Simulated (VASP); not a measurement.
Input of a VASP 6.6.1 run:

Contents of INCAR:

```
SYSTEM = AlIn3N4
PREC = Accurate
ENCUT = 600
EDIFF = 1E-7
ISMEAR = 0
SIGMA = 0.1
LREAL = .False.
LASPH = .True.
NELM = 120
ALGO = Normal
ISIF = 3
LWAVE = .False.
LCHARG = .False.
GGA = PE
IBRION = 2
NSW = 90
EDIFFG = -0.04
GGA_COMPAT = .False.
NELMIN = 4
```

KPOINTS

```
Automatic mesh
0
Gamma
  4 4 6
  0 0 0
```

File POSCAR:

```
AlIn3N4
1.0
    3.6119588500     -5.1080811900      0.0000000000
    3.6119588500      5.1080811900      0.0000000000
    0.0000000000      0.0000000000      3.6119588500
Al In N
1 3 4
Direct
    0.5000000000      0.5000000000      0.5000000000
    0.5000000000      0.0000000000      0.0000000000
    0.0000000000      0.0000000000      0.5000000000
    0.0000000000      0.5000000000      0.0000000000
    0.7500000000      0.7500000000      0.0000000000
    0.7500000000      0.2500000000      0.5000000000
    0.2500000000      0.7500000000      0.5000000000
    0.2500000000      0.2500000000      0.0000000000
```

Potentials or basis: VASP PAW PBE potentials, release 64 (Al, In_d, N).

The run is started by

```console
$ cat potpaw_PBE.64/Al/POTCAR potpaw_PBE.64/In_d/POTCAR potpaw_PBE.64/N/POTCAR > POTCAR
$ mpirun -np 1 vasp_std > vasp.out
```

Q: What does it give for the relaxed cell?

A: a = 5.602 Å, b = 5.602 Å, c = 3.224 Å, α = 90.00°, β = 90.00°, γ = 109.28°.

Q: Estimate the relaxed volume.

A: 11.94 Å³/atom.

Step by step:
```
step  energy change (eV)  largest force (eV/Å)  pressure (GPa)  volume (Å³)
   1              0.0000                0.7360          -25.52       133.28
   2             -3.7807                1.9148           18.38        88.36
   3             -4.1619                1.5988            0.40        96.04
   4             -4.1604                1.6232            1.66        95.37
   5             -4.4168                0.6343            2.38        94.42
   6             -4.4573                0.0981            3.27        93.86
   7             -4.4568                0.0504           -3.20        97.36
   8             -4.4753                0.0544           -0.07        95.57
   9             -4.4753                0.0552           -0.01        95.54
  10             -4.4757                0.0444            0.03        95.51
  11             -4.4757                0.0379            0.06        95.49
```

Caveat: the volume moved by over 15 % at a fixed basis, so the end points are rough.

Run time: the PBE cell relaxation behind this (8 atoms in its input) took 44 min (wall time) on one MPI rank of virtual AMD Turin. The host was shared, so the time is rough.
